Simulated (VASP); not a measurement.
# Ge2Sb (Pnnm) in VASP: notebook

Runs on Ge2Sb. Level: PBE. Tasks: single point.

Everything below comes from runs of VASP 6.6.1. Logs are shortened: lines on timing, memory, paths and dates and some standing lists are left out, and cuts for length are marked.

## Step 1: The cell of the first run

Symmetry: Pnnm, No. 58, orthorhombic system. Conventional cell: a = 5.632 Å, b = 6.887 Å, c = 4.087 Å, α = 90.00°, β = 90.00°, γ = 90.00°. Within 3.4 Å of Ge (site symmetry m) lie 1 Ge at 2.55 Å and 3 Sb at 2.83 to 2.85 Å. Within 3.7 Å of Sb (site symmetry 2/m) lie 6 Ge at 2.83 to 2.85 Å.

## Step 2: Single point, PBE

Contents of INCAR:

```
SYSTEM = Ge2Sb
PREC     = Accurate       ! precision mode
ENCUT    = 520            ! plane-wave cutoff, eV
EDIFF    = 1E-7           ! SCF threshold, eV
ISMEAR   = 0              ! smearing method
SIGMA    = 0.1            ! smearing width, eV
LREAL    = .False.        ! projectors in reciprocal space
LASPH    = .True.         ! aspherical terms in the spheres
NELM     = 60             ! most SCF steps
ALGO     = Fast           ! electronic algorithm
ISIF     = 2              ! what is computed and relaxed
LWAVE    = .False.        ! write WAVECAR
LCHARG   = .True.         ! write CHGCAR
GGA      = PE             ! functional
LELF     = .True.         ! ELF
LVHAR    = .True.       
NBANDS   = 42             ! bands
```

Contents of KPOINTS:

```
regular mesh
0
Gamma
  4 4 4
  0 0 0
```

Contents of POSCAR:

```
Ge2Sb
1.0
    5.6322184408      0.0000000000      0.0000000000
    0.0000000000      6.8868978939      0.0000000000
    0.0000000000      0.0000000000      4.0873327497
Ge Sb
4 2
Direct
    0.3203347071      0.8872472988      0.5000000000
    0.8203347071      0.6127527012      0.0000000000
    0.6796652929      0.1127527012      0.5000000000
    0.1796652929      0.3872472988      0.0000000000
    0.5000000000      0.5000000000      0.5000000000
    0.0000000000      0.0000000000      0.0000000000
```

Potentials or basis: VASP PAW PBE potentials, release 64 (Ge_d, Sb).

On the command line:

```console
> cat potpaw_PBE.64/Ge_d/POTCAR potpaw_PBE.64/Sb/POTCAR > POTCAR
> mpirun -np 1 vasp_std > vasp.out
```

OUTCAR:

```text
SYSTEM = Ge2Sb
   PREC = Accurate
   ENCUT = 520
   EDIFF = 1E-7
   ISMEAR = 0
   LREAL = .False.
   LASPH = .True.
   NELM = 60
   ISIF = 2
   GGA = PE

 ion  position               nearest neighbor table
   1  0.320  0.887  0.500-   3 2.55   6 2.83   6 2.83   5 2.85
   2  0.820  0.613  0.000-   4 2.55   5 2.83   5 2.83   6 2.85
   3  0.680  0.113  0.500-   1 2.55   6 2.83   6 2.83   5 2.85
   4  0.180  0.387  0.000-   2 2.55   5 2.83   5 2.83   6 2.85
   5  0.500  0.500  0.500-   2 2.83   4 2.83   2 2.83   4 2.83   3 2.85   1 2.85
   6  0.000  0.000  0.000-   1 2.83   3 2.83   1 2.83   3 2.83   2 2.85   4 2.85

  LATTYP: Found a simple orthorhombic cell.
 ALAT       =     4.0873327497
 B/A-ratio  =     1.3779691515
 C/A-ratio  =     1.6849369297

  Lattice vectors:

 A1 = (   0.0000000000,   0.0000000000,   4.0873327497)
 A2 = (   5.6322184408,   0.0000000000,   0.0000000000)
 A3 = (   0.0000000000,   6.8868978939,   0.0000000000)

Analysis of symmetry for initial positions (statically):
=====================================================================
 Subroutine PRICEL returns:
 Original cell was already a primitive cell.

 Routine SETGRP: Setting up the symmetry group for a
 simple orthorhombic supercell.

 Subroutine GETGRP returns: Found  8 space group operations
 (whereof  4 operations were pure point group operations)
 out of a pool of  8 trial point group operations.

The static configuration has the point symmetry C_2h.
 The point group associated with its full space group is D_2h.

Analysis of symmetry for dynamics (positions and initial velocities):
=====================================================================
 Subroutine PRICEL returns:
 Original cell was already a primitive cell.

 Routine SETGRP: Setting up the symmetry group for a
 simple orthorhombic supercell.

 Subroutine GETGRP returns: Found  8 space group operations
 (whereof  4 operations were pure point group operations)
 out of a pool of  8 trial point group operations.

The dynamic configuration has the point symmetry C_2h.
 The point group associated with its full space group is D_2h.

 Subroutine INISYM returns: Found  8 space group operations
 (whereof  4 operations are pure point group operations),
 and found     1 'primitive' translations

----------------------------------------------------------------------------------------

                                     Primitive cell

  volume of cell :     158.5416
[... 101 lines left out ...]
   IBRION =     -1    ionic relax: 0-MD 1-quasi-New 2-CG
   NFREE  =      0    steps in history (QN), initial steepest desc. (CG)
   ISIF   =      2    stress and relaxation
   ISYM   =      2    0-nonsym 1-usesym 2-fastsym
   POTIM  = 0.5000    time-step for ionic-motion
   TEBEG  =    0.0;   TEEND  =   0.0 temperature during run
   PSTRESS=    0.0 pullay stress
   NELECT =      66.0000    total number of electrons
   NUPDOWN=      -1.0000    fix difference up-down
   EMIN   =  10.00;   EMAX   =-10.00  energy-range for DOS
   EFERMI =   0.00;   METHOD = LEGACY
   ISMEAR =     0;   SIGMA  =   0.10  broadening in eV -4-tet -1-fermi 0-gaus
   EFERMI_NEDOS =   21; number of points for ismear=-14 and -15
   IALGO  =     68    algorithm
   IMIX   =      4    mixing-type and parameters
     AMIX     =   0.40;   BMIX     =  1.00
     AMIX_MAG =   1.60;   BMIX_MAG =  1.00
  volume/ion in A,a.u.               =      26.42       178.32
  Fermi-wavevector in a.u.,A,eV,Ry     =   1.222386  2.309975 20.330206  1.494228
  Thomas-Fermi vector in A             =   2.357535
   LORBIT       =      0    0 simple, 1 ext, 2 COOP (PROOUT), +10 PAW based schemes
   GGA     = PE    functional components
   LHFCALC =     F    Hartree Fock is set to
   AEXX    =    0.0000 exact exchange contribution
   IVDW    =     0    specifies the selected vdW correction
   LEPSILON=     F    determine dielectric tensor
   LRPA    =     F    only Hartree local field effects (RPA)
 non-spin polarized calculation
 RMM-DIIS sequential band-by-band and
 Gauss-broadening in eV      SIGMA  =   0.10
  energy-cutoff  :      520.00
  volume of cell :      158.54
 maximum number of plane-waves:      4306
 NGX is ok and might be reduce to    42

 number of electron      65.9999945 magnetization

 Free energy of the ion-electron system (eV)
  ---------------------------------------------------
  ext. energy  EPLUGINS =         0.00000000
  ---------------------------------------------------
  free energy    TOTEN  =       -24.68444918 eV

  energy without entropy =      -24.66479931  energy(sigma->0) =      -24.67462425

 E-fermi :   5.3432     XC(G=0):  -9.6487

 val. band max:        5.3152473856   @ k =   0.2500   0.5000   0.5000
 cond. band min:       5.3613133650   @ k =   0.0000   0.5000   0.0000
 fundamental gap:      0.0460659794
 Fermi energy:         5.3431593796

 k-point     1 :       0.0000    0.0000    0.0000
  band No.  band energies     occupation
      1     -19.3608      2.00000
      2     -19.3592      2.00000
      3     -19.3308      2.00000
      4     -19.3304      2.00000
      5     -19.3286      2.00000
      6     -19.3279      2.00000
[... 1069 lines left out ...]
     41      10.0114      0.00000
     42      10.1829      0.00000

 [... further k-points ...]

------------------------ aborting loop because EDIFF is reached ----------------------------------------

  FORCE on cell =-STRESS in cart. coord.  units (eV):
  Direction    XX          YY          ZZ          XY          YZ          ZX
  --------------------------------------------------------------------------------------
  -------------------------------------------------------------------------------------
  Total        0.0881627      0.0184605      0.0774709      0.0000000      0.0000000      0.0000000
  in kB        0.8909477      0.1865568      0.7828996      0.0000000      0.0000000      0.0000000
  external PRESSURE =       0.6201347 kB  Pullay stress =       0.0000000 kB

 VOLUME and BASIS-vectors are now :
 -----------------------------------------------------------------------------
  energy-cutoff  :      520.00
  volume of cell :      158.54
      direct lattice vectors                 reciprocal lattice vectors
     5.632218441  0.000000000  0.000000000     0.177549932  0.000000000  0.000000000
     0.000000000  6.886897894  0.000000000     0.000000000  0.145203256  0.000000000
     0.000000000  0.000000000  4.087332750     0.000000000  0.000000000  0.244658329

 POSITION                                       TOTAL-FORCE (eV/Angst)
 -----------------------------------------------------------------------------------
      1.80420      6.11038      2.04367        -0.012601      0.007653     -0.000000
      4.62030      4.21997      0.00000        -0.012601     -0.007653      0.000000
      3.82802      0.77652      2.04367         0.012601     -0.007653      0.000000
      1.01191      2.66693      0.00000         0.012601      0.007653      0.000000
      2.81611      3.44345      2.04367         0.000000      0.000000      0.000000
      0.00000      0.00000      0.00000         0.000000      0.000000      0.000000
 -----------------------------------------------------------------------------------
    total drift:                                0.000000      0.000000     -0.000000

  FREE ENERGIE OF THE ION-ELECTRON SYSTEM (eV)
  ---------------------------------------------------
  free  energy   TOTEN  =       -24.6844491826 eV

  energy  without entropy=      -24.6647993088  energy(sigma->0) =      -24.67462425
```

OSZICAR:

```text
N       E                     dE             d eps       ncg     rms          rms(c)
DAV:   1     0.653816188307E+03    0.65382E+03   -0.30908E+04  2718   0.344E+03
DAV:   2     0.949349104450E+02   -0.55888E+03   -0.53920E+03  2268   0.860E+02
DAV:   3    -0.170214384249E+02   -0.11196E+03   -0.10855E+03  2580   0.208E+02
DAV:   4    -0.245495135305E+02   -0.75281E+01   -0.74235E+01  2670   0.607E+01
DAV:   5    -0.247452229920E+02   -0.19571E+00   -0.19539E+00  2616   0.111E+01    0.478E+00
RMM:   6    -0.247024239495E+02    0.42799E-01   -0.87230E-02  2882   0.215E+00    0.278E+00
RMM:   7    -0.246829645684E+02    0.19459E-01   -0.79356E-02  2985   0.199E+00    0.204E-01
RMM:   8    -0.246839617789E+02   -0.99721E-03   -0.18877E-02  3513   0.921E-01    0.113E-01
RMM:   9    -0.246843204962E+02   -0.35872E-03   -0.27987E-03  3648   0.286E-01    0.115E-01
RMM:  10    -0.246844282353E+02   -0.10774E-03   -0.38633E-04  3029   0.139E-01    0.363E-02
RMM:  11    -0.246844464158E+02   -0.18180E-04   -0.18439E-04  3481   0.810E-02    0.610E-03
RMM:  12    -0.246844487219E+02   -0.23061E-05   -0.35150E-05  3473   0.330E-02    0.420E-03
RMM:  13    -0.246844487910E+02   -0.69076E-07   -0.63637E-06  3277   0.129E-02    0.179E-03
RMM:  14    -0.246844491593E+02   -0.36826E-06   -0.11505E-06  2384   0.541E-03    0.784E-04
RMM:  15    -0.246844491826E+02   -0.23381E-07   -0.21629E-07  1865   0.267E-03
   1 F= -.24684449E+02 E0= -.24674624E+02  d E =-.196499E-01
```

stdout:

```text
POSCAR found type information on POSCAR GeSb
 POSCAR found :  2 types and       6 ions
 scaLAPACK will be used
 LDA part: xc-table for (Slater+PW92), standard interpolation
 POSCAR, INCAR and KPOINTS ok, starting setup
 FFT: planning ... GRIDC
 FFT: planning ... GRID_SOFT
 FFT: planning ... GRID
 WAVECAR not read
 entering main loop
WARNING in EDDRMM: call to ZHEGV failed, returncode =   8  4     37
WARNING in EDDRMM: call to ZHEGV failed, returncode =   8  4     34
WARNING in EDDRMM: call to ZHEGV failed, returncode =   8  4     40
WARNING in EDDRMM: call to ZHEGV failed, returncode =   6  3     34
WARNING in EDDRMM: call to ZHEGV failed, returncode =   6  3     36
 num prob  num prob  num prob  num prob  num prob  num prob  num prob  num prob  num prob  num prob  num prob  num prob  num prob RMM:  14    -0.246844491593E+02   -0.36826E-06   -0.11505E-06  2384   0.541E-03    0.784E-04
 num prob  num prob  num prob  num prob  num prob  num prob  num prob  num prob  num prob  num prob  num prob  num prob  num prob  num prob  num prob  num prob WARNING in EDDRMM: call to ZHEGV failed, returncode =   8  4     36
 num prob  num prob  num prob  num prob  num prob  num prob  num prob  num prob  num prob  num prob  num prob  num prob  num prob  num prob  num prob  num prob  num prob  num prob  num prob  num prob  num prob  num prob RMM:  15    -0.246844491826E+02   -0.23381E-07   -0.21629E-07  1865   0.267E-03
```

Wall time 3.8 min (1 thread of Oxide Virtual Turin-like, shared host); peak memory 0.29 GiB.

What came out:

```
Free energy            : -24.6844 eV
Pressure               : 0.1 GPa
Largest force          : 0.015 eV/Å
Band gap on the k mesh : zero (bands 33 and 34 overlap by 2.18 eV)
```

Forces on the atoms (eV/Å):
```
Ge  -0.013  0.008  0.000
Ge  -0.013 -0.008  0.000
Ge   0.013 -0.008  0.000
Ge   0.013  0.008  0.000
Sb   0.000  0.000  0.000
Sb   0.000  0.000  0.000
```

Caveat: the k points lie up to 0.38 Å⁻¹ apart, too coarse for converged energies and pressures of a metal; spin-orbit coupling is left out, which moves the levels of the heavy elements.

## Step 3: Single point, PBE

This run uses another cell than the first one, of 22.24 Å³/atom.

Contents of INCAR:

```
ALGO = Fast
EDIFF = 1E-7
ENCUT = 520
GGA = PE
ISIF = 2
ISMEAR = 0
LASPH = True
LCHARG = False
LREAL = False
LWAVE = False
NBANDS = 42
NELM = 60
PREC = Accurate
SIGMA = 0.1
```

Contents of KPOINTS:

```
k-points
0
Gamma
  4 4 6
```

Contents of POSCAR:

```
Ge2Sb
1.0
    5.7727627936      0.0000000000      0.0000000000
    0.0000000000      5.9485360197      0.0000000000
    0.0000000000      0.0000000000      3.8855134188
Ge Sb
4 2
Direct
    0.2250000000      0.8250000000      0.5000000000
    0.7250000000      0.6750000000      0.0000000000
    0.7750000000      0.1750000000      0.5000000000
    0.2750000000      0.3250000000      0.0000000000
    0.5000000000      0.5000000000      0.5000000000
    0.0000000000      0.0000000000      0.0000000000
```

Potentials or basis: VASP PAW PBE potentials, release 64 (Ge_d, Sb).

On the command line:

```console
> cat potpaw_PBE.64/Ge_d/POTCAR potpaw_PBE.64/Sb/POTCAR > POTCAR
> mpirun -np 1 vasp_std > vasp.out
```

It took 4.4 min on 1 thread of Oxide Virtual Turin-like, shared host; peak memory 0.31 GiB.

Results (log left out):

| Property | Result |
| --- | --- |
| Free energy | -20.0176 eV |
| Pressure | 22.9 GPa |
| Largest force | 0.688 eV/Å |
| Band gap on the k mesh | zero (bands 33 and 34 overlap by 2.30 eV) |

Forces on the atoms (eV/Å):
```
Ge   0.539  0.428  0.000
Ge   0.539 -0.428  0.000
Ge  -0.539 -0.428  0.000
Ge  -0.539  0.428  0.000
Sb   0.000  0.000  0.000
Sb   0.000  0.000  0.000
```

Stress tensor (GPa, compression positive):
```
20.86  0.00  0.00
 0.00 24.96  0.00
 0.00  0.00 22.89
```

Levels at points of the mesh, in eV from the Fermi level:
| k point | band 30 | band 31 | band 32 | band 33 | band 34 | band 35 |
| --- | --- | --- | --- | --- | --- | --- |
| (0.00, 0.00, 0.00) | -2.93 | -1.93 | -0.13 | 0.64 | 0.82 | 0.90 |
| (0.50, 0.00, 0.00) | -2.41 | -0.97 | -0.97 | 0.96 | 0.96 | 1.19 |
| (0.00, 0.50, 0.00) | -2.30 | -1.42 | -1.42 | 1.13 | 1.13 | 1.31 |
| (0.50, 0.50, 0.00) | -3.11 | -0.67 | -0.67 | 0.41 | 0.41 | 0.45 |
| (0.00, 0.00, 0.50) | -2.62 | -2.60 | -2.60 | -1.16 | -1.16 | -0.44 |
| (0.50, 0.00, 0.50) | -4.74 | -2.26 | -2.26 | 1.02 | 1.02 | 1.37 |
| (0.00, 0.50, 0.50) | -4.75 | -1.85 | -1.85 | 0.07 | 0.07 | 2.00 |
| (0.50, 0.50, 0.50) | -2.24 | -1.53 | -1.53 | 0.13 | 0.13 | 1.27 |

Caveat: the cell stands under pressure; spin-orbit coupling is left out, which moves the levels of the heavy elements.

The gap in the log of VASP goes by the Fermi energy; the results here count the filled bands.